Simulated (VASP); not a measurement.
# PaF2 (R-3m) in VASP: single point with PBE+U

Aim: the single point of PaF2 with PBE+U.

Everything below comes from runs of VASP 6.6.1. Logs are shortened: lines on timing, memory, paths and dates and some standing lists are left out, and cuts for length are marked.

### 1 The cell of the first run

Symmetry: R-3m, No. 166, trigonal system. Conventional cell: a = 3.756 Å, b = 3.756 Å, c = 17.033 Å, α = 90.00°, β = 90.00°, γ = 120.00°. Pa (site symmetry -3m) has 6 F at 2.57 Å within 3.4 Å. F (site symmetry 3m) has 3 Pa at 2.57 Å and 12 F at 3.52 to 3.76 Å within 3.8 Å.

### 2 Single point, PBE+U, collinear spin

The input, INCAR:

```
  PREC = Accurate
  ENCUT = 520
  EDIFF = 1E-7
  ISMEAR = 0
  SIGMA = 0.05
  LREAL = False
  LASPH = True
  NELM = 150
  ALGO = Normal
  ISIF = 2
  LWAVE = False
  LCHARG = False
  ISPIN = 2
  MAGMOM = 2 0 0
  LORBIT = 11
  LMAXMIX = 6
  LDAU = True
  LDAUTYPE = 2
  LDAUL = 3 -1
  LDAUU = 3 0
  LDAUJ = 0 0
  LDAUPRINT = 1
  GGA = PE
  NBANDS = 24
```

The input, KPOINTS:

```
Automatic mesh
0
Gamma
  6 6 6
```

The input, POSCAR:

```
PaF2
1.0
    1.8779774083      1.0842507622      5.6778329954
   -1.8779774083      1.0842507622      5.6778329954
    0.0000000000     -2.1685015244      5.6778329954
Pa F
1 2
Direct
    0.0000000000      0.0000000000      0.0000000000
    0.2520000000      0.2520000000      0.2520000000
    0.7480000000      0.7480000000      0.7480000000
```

Potentials or basis: VASP PAW PBE potentials, release 64 (Pa, F).

Run with:

```sh
$ cat potpaw_PBE.64/Pa/POTCAR potpaw_PBE.64/F/POTCAR > POTCAR
$ mpirun -np 1 vasp_std > vasp.out
```

OUTCAR:

```text
PREC = Accurate
   ENCUT = 520
   EDIFF = 1E-7
   ISMEAR = 0
   LREAL = False
   LASPH = True
   NELM = 150
   ISIF = 2
   ISPIN = 2
   LORBIT = 11
   GGA = PE

 ion  position               nearest neighbor table
   1  0.000  0.000  0.000-   3 2.57   2 2.57   3 2.57   3 2.57   2 2.57   2 2.57
   2  0.252  0.252  0.252-   1 2.57   1 2.57   1 2.57
   3  0.748  0.748  0.748-   1 2.57   1 2.57   1 2.57

  LATTYP: Found a trigonal (rhomboedric) cell.
 ALAT       =     6.0778438928
 COS(alpha) =     0.8090535273

  Lattice vectors:

 A1 = (   1.8779774083,   1.0842507622,   5.6778329954)
 A2 = (  -1.8779774083,   1.0842507622,   5.6778329954)
 A3 = (   0.0000000000,  -2.1685015244,   5.6778329954)

Analysis of symmetry for initial positions (statically):
=====================================================================
 Subroutine PRICEL returns:
 Original cell was already a primitive cell.

 Routine SETGRP: Setting up the symmetry group for a
 trigonal (rhombohedral) supercell.

 Subroutine GETGRP returns: Found 12 space group operations
 (whereof 12 operations were pure point group operations)
 out of a pool of 12 trial point group operations.

The static configuration has the point symmetry D_3d.

Analysis of symmetry for dynamics (positions and initial velocities):
=====================================================================
 Subroutine PRICEL returns:
 Original cell was already a primitive cell.

 Routine SETGRP: Setting up the symmetry group for a
 trigonal (rhombohedral) supercell.

 Subroutine GETGRP returns: Found 12 space group operations
 (whereof 12 operations were pure point group operations)
 out of a pool of 12 trial point group operations.

The dynamic configuration has the point symmetry D_3d.

Analysis of structural, dynamic, and magnetic symmetry:
=====================================================================
 Subroutine PRICEL returns:
 Original cell was already a primitive cell.

 Routine SETGRP: Setting up the symmetry group for a
 trigonal (rhombohedral) supercell.

 Subroutine GETGRP returns: Found 12 space group operations
 (whereof 12 operations were pure point group operations)
 out of a pool of 12 trial point group operations.

The overall configuration has the point symmetry D_3d.

 Subroutine INISYM returns: Found 12 space group operations
 (whereof 12 operations are pure point group operations),
 and found     1 'primitive' translations

----------------------------------------------------------------------------------------

                                     Primitive cell

  volume of cell :      69.3672

  direct lattice vectors                    reciprocal lattice vectors
     1.877977408  1.084250762  5.677832995     0.266243884  0.153715978  0.058707844
    -1.877977408  1.084250762  5.677832995    -0.266243884  0.153715978  0.058707844
     0.000000000 -2.168501524  5.677832995     0.000000000 -0.307431957  0.058707844

  length of vectors
[... 123 lines left out ...]
 maximum number of plane-waves:      1882
 NGX is ok and might be reduce to    48
   NGX = 23   NGY = 23   NGZ = 23

atom =   1  type =  1  l = 3

 onsite density matrix

spin component  1

  0.0485 -0.0000 -0.0000  0.0259  0.0000 -0.0000  0.0000
 -0.0000  0.1165 -0.0000 -0.0000  0.1533  0.0000 -0.0000
 -0.0000 -0.0000  0.2278 -0.0000 -0.0000  0.1533 -0.0000
  0.0259 -0.0000 -0.0000  0.0422  0.0000 -0.0000 -0.0000
  0.0000  0.1533 -0.0000  0.0000  0.2278  0.0000 -0.0000
 -0.0000  0.0000  0.1533 -0.0000  0.0000  0.1165  0.0000
  0.0000 -0.0000 -0.0000 -0.0000 -0.0000  0.0000  0.9047

spin component  2

  0.0099 -0.0000 -0.0000 -0.0089 -0.0000  0.0000  0.0000
 -0.0000  0.0122  0.0000  0.0000  0.0022 -0.0000 -0.0000
 -0.0000  0.0000  0.0044  0.0000  0.0000  0.0022  0.0000
 -0.0089  0.0000  0.0000  0.0087 -0.0000 -0.0000  0.0000
 -0.0000  0.0022  0.0000 -0.0000  0.0044 -0.0000 -0.0000
  0.0000 -0.0000  0.0022 -0.0000 -0.0000  0.0122  0.0000
  0.0000 -0.0000  0.0000  0.0000 -0.0000  0.0000  0.0036

 occupancies and eigenvectors

  o =  0.0003  v =  0.0000  0.0000  0.0000  0.0000  0.0000  0.0000  0.0000  0.6828 -0.0000  0.0000  0.7306  0.0000  0.0000 -0.0000      0.0000  0.0000  0.0000  0.0000  0.0000  0.0000  0.0000  0.0000  0.0000  0.0000  0.0000  0.0000  0.0000  0.0000
  o =  0.0036  v =  0.0000  0.0000  0.0000  0.0000  0.0000  0.0000  0.0000 -0.0000 -0.0000 -0.0000 -0.0000  0.0000  0.0000  1.0000      0.0000  0.0000  0.0000  0.0000  0.0000  0.0000  0.0000  0.0000  0.0000  0.0000  0.0000  0.0000  0.0000  0.0000
  o =  0.0039  v =  0.0000  0.0000  0.0000  0.0000  0.0000  0.0000  0.0000  0.0000  0.0000  0.9683 -0.0000 -0.0000 -0.2499  0.0000      0.0000  0.0000  0.0000  0.0000  0.0000  0.0000  0.0000  0.0000  0.0000  0.0000  0.0000  0.0000  0.0000  0.0000
  o =  0.0039  v =  0.0000  0.0000  0.0000  0.0000  0.0000  0.0000  0.0000  0.0000  0.2499 -0.0000  0.0000 -0.9683  0.0000  0.0000      0.0000  0.0000  0.0000  0.0000  0.0000  0.0000  0.0000  0.0000  0.0000  0.0000  0.0000  0.0000  0.0000  0.0000
  o =  0.0091  v =  0.0000  0.0002  0.5739 -0.0000 -0.0001 -0.8189 -0.0000  0.0000  0.0000  0.0000  0.0000  0.0000  0.0000  0.0000      0.0000  0.0000  0.0000  0.0000  0.0000  0.0000  0.0000  0.0000  0.0000  0.0000  0.0000  0.0000  0.0000  0.0000
  o =  0.0091  v =  0.0000 -0.8189  0.0001 -0.0000  0.5739 -0.0002  0.0000  0.0000  0.0000  0.0000  0.0000  0.0000  0.0000  0.0000      0.0000  0.0000  0.0000  0.0000  0.0000  0.0000  0.0000  0.0000  0.0000  0.0000  0.0000  0.0000  0.0000  0.0000
  o =  0.0128  v =  0.0000  0.0000  0.0000  0.0000  0.0000  0.0000  0.0000  0.0000  0.0000 -0.2499 -0.0000  0.0000 -0.9683 -0.0000      0.0000  0.0000  0.0000  0.0000  0.0000  0.0000  0.0000  0.0000  0.0000  0.0000  0.0000  0.0000  0.0000  0.0000
  o =  0.0128  v =  0.0000  0.0000  0.0000  0.0000  0.0000  0.0000  0.0000  0.0000 -0.9683 -0.0000  0.0000 -0.2499 -0.0000  0.0000      0.0000  0.0000  0.0000  0.0000  0.0000  0.0000  0.0000  0.0000  0.0000  0.0000  0.0000  0.0000  0.0000  0.0000
  o =  0.0182  v =  0.0000  0.0000  0.0000  0.0000  0.0000  0.0000  0.0000 -0.7306  0.0000 -0.0000  0.6828  0.0000 -0.0000 -0.0000      0.0000  0.0000  0.0000  0.0000  0.0000  0.0000  0.0000  0.0000  0.0000  0.0000  0.0000  0.0000  0.0000  0.0000
  o =  0.0193  v = -0.6631  0.0000  0.0000  0.7486  0.0000 -0.0000  0.0000  0.0000  0.0000  0.0000  0.0000  0.0000  0.0000  0.0000      0.0000  0.0000  0.0000  0.0000  0.0000  0.0000  0.0000  0.0000  0.0000  0.0000  0.0000  0.0000  0.0000  0.0000
  o =  0.0714  v =  0.7486  0.0000  0.0000  0.6631  0.0000  0.0000  0.0000  0.0000  0.0000  0.0000  0.0000  0.0000  0.0000  0.0000      0.0000  0.0000  0.0000  0.0000  0.0000  0.0000  0.0000  0.0000  0.0000  0.0000  0.0000  0.0000  0.0000  0.0000
  o =  0.3352  v =  0.0000  0.0000 -0.8189  0.0000  0.0000 -0.5739 -0.0000  0.0000  0.0000  0.0000  0.0000  0.0000  0.0000  0.0000      0.0000  0.0000  0.0000  0.0000  0.0000  0.0000  0.0000  0.0000  0.0000  0.0000  0.0000  0.0000  0.0000  0.0000
  o =  0.3352  v = -0.0000 -0.5739 -0.0000 -0.0000 -0.8189 -0.0000 -0.0000  0.0000  0.0000  0.0000  0.0000  0.0000  0.0000  0.0000      0.0000  0.0000  0.0000  0.0000  0.0000  0.0000  0.0000  0.0000  0.0000  0.0000  0.0000  0.0000  0.0000  0.0000
  o =  0.9047  v =  0.0000 -0.0000 -0.0000  0.0000 -0.0000  0.0000  1.0000  0.0000  0.0000  0.0000  0.0000  0.0000  0.0000  0.0000      0.0000  0.0000  0.0000  0.0000  0.0000  0.0000  0.0000  0.0000  0.0000  0.0000  0.0000  0.0000  0.0000  0.0000

 number of electron      26.9999996 magnetization       2.9445013

 Free energy of the ion-electron system (eV)
  ---------------------------------------------------
  ext. energy  EPLUGINS =         0.00000000
  ---------------------------------------------------
  free energy    TOTEN  =       -19.03161740 eV

  energy without entropy =      -19.03093298  energy(sigma->0) =      -19.03127519

 E-fermi :   5.6181     XC(G=0):  -8.4489

 val. band max:        5.3888942298   @ k =   0.5000  -0.0000  -0.0000
 cond. band min:       5.6298774843   @ k =   0.5000   0.5000  -0.0000
 fundamental gap:      0.2409832544
 Fermi energy:         5.6181115043

 spin component 1

 k-point     1 :       0.0000    0.0000    0.0000
  band No.  band energies     occupation
      1     -37.7528      1.00000
      2     -20.2626      1.00000
      3     -20.0703      1.00000
      4     -14.2227      1.00000
      5     -13.7444      1.00000
      6     -13.7444      1.00000
[... 1289 lines left out ...]
     23       9.4531      0.00000
     24      10.2375      0.00000

 [... further k-points ...]

------------------------ aborting loop because EDIFF is reached ----------------------------------------

  FORCE on cell =-STRESS in cart. coord.  units (eV):
  Direction    XX          YY          ZZ          XY          YZ          ZX
  --------------------------------------------------------------------------------------
  -------------------------------------------------------------------------------------
  Total       -3.8947151     -3.8947151      0.2111686      0.0000000     -0.0000000      0.0000000
  in kB      -89.9564510    -89.9564510      4.8773721      0.0000000     -0.0000000      0.0000000
  external PRESSURE =     -58.3451766 kB  Pullay stress =       0.0000000 kB

 VOLUME and BASIS-vectors are now :
 -----------------------------------------------------------------------------
  energy-cutoff  :      520.00
  volume of cell :       69.37
      direct lattice vectors                 reciprocal lattice vectors
     1.877977408  1.084250762  5.677832995     0.266243884  0.153715978  0.058707844
    -1.877977408  1.084250762  5.677832995    -0.266243884  0.153715978  0.058707844
     0.000000000 -2.168501524  5.677832995     0.000000000 -0.307431957  0.058707844

 POSITION                                       TOTAL-FORCE (eV/Angst)
 -----------------------------------------------------------------------------------
      0.00000      0.00000      0.00000        -0.000000     -0.000000     -0.000000
      0.00000      0.00000      4.29244         0.000000      0.000000     -0.251872
      0.00000      0.00000     12.74106         0.000000     -0.000000      0.251872
 -----------------------------------------------------------------------------------
    total drift:                               -0.000000      0.000000     -0.000000

  FREE ENERGIE OF THE ION-ELECTRON SYSTEM (eV)
  ---------------------------------------------------
  free  energy   TOTEN  =       -19.0316174025 eV

  energy  without entropy=      -19.0309329806  energy(sigma->0) =      -19.03127519

 total charge

# of ion       s       p       d       f       tot
--------------------------------------------------
    1        2.087   5.802   0.774   1.727  10.390
    2        1.739   4.323   0.000   0.000   6.062
    3        1.739   4.323   0.000   0.000   6.062
--------------------------------------------------
tot          5.564  14.449   0.774   1.727  22.514

 magnetization (x)

# of ion       s       p       d       f       tot
--------------------------------------------------
    1        0.049   0.048   0.473   1.620   2.190
    2        0.003   0.034   0.000   0.000   0.037
    3        0.003   0.034   0.000   0.000   0.037
--------------------------------------------------
tot          0.055   0.116   0.473   1.620   2.264
```

Run time: 4.5 min. Hardware: 1 thread of Intel Xeon 6975P-C (Granite Rapids), shared host; peak memory 0.44 GiB.

What came out:

```yaml
Free_energy: -19.0316 eV
Pressure: -5.8 GPa
Largest_force: 0.252 eV/Å
Net_moment: 2.94 μB per cell
Site_moments: Pa +2.19; F +0.04 μB
Valence_electrons_inside_the_program's_atomic_spheres: Pa 10.39; F 6.06
```

Forces in eV/Å, atoms in the order of the input:
```
Pa   0.000  0.000  0.000
F    0.000  0.000 -0.252
F    0.000  0.000  0.252
```

Stress tensor (GPa, compression positive):
```
-9.00  0.00  0.00
 0.00 -9.00  0.00
 0.00  0.00  0.49
```

Levels at points of the mesh, in eV from the Fermi level:
Spin up:
```tsv
k point	band 11	band 12	band 13	band 14	band 15	band 16	band 17	band 18	band 19	band 20
(0.00, 0.00, 0.00)	-7.08	-6.91	-1.93	-0.79	0.23	0.30	0.59	0.59	0.79	0.79
(0.50, 0.00, 0.00)	-6.95	-6.71	-1.54	-1.42	-0.23	0.53	1.15	1.34	1.56	1.71
(0.50, 0.50, 0.00)	-7.00	-6.90	-1.55	-1.50	-0.23	0.53	1.16	1.40	1.57	1.70
(0.50, 0.50, 0.50)	-7.11	-7.11	-1.29	-0.79	0.27	0.59	0.59	0.76	0.82	0.82
```
Spin down:
```csv
k point,band 10,band 11,band 12,band 13,band 14,band 15
"(0.00, 0.00, 0.00)",-6.94,-6.94,-6.78,-0.71,1.06,1.69
"(0.50, 0.00, 0.00)",-7.05,-6.79,-6.54,0.08,1.97,2.10
"(0.50, 0.50, 0.00)",-6.89,-6.86,-6.75,0.01,1.97,2.17
"(0.50, 0.50, 0.50)",-7.16,-6.98,-6.98,0.36,1.36,1.64
```

Eigenvalues of the final occupation matrices:
```
    site  spin  trace                         eigenvalues
site 1 f     1   1.68  0.01 0.01 0.02 0.07 0.34 0.34 0.90
site 1 f     2   0.06  0.00 0.00 0.00 0.00 0.01 0.01 0.02
```

Caveat: the stress differs along the axes, from -9 to 0 GPa; spin-orbit coupling is left out, which moves the levels of the heavy elements.
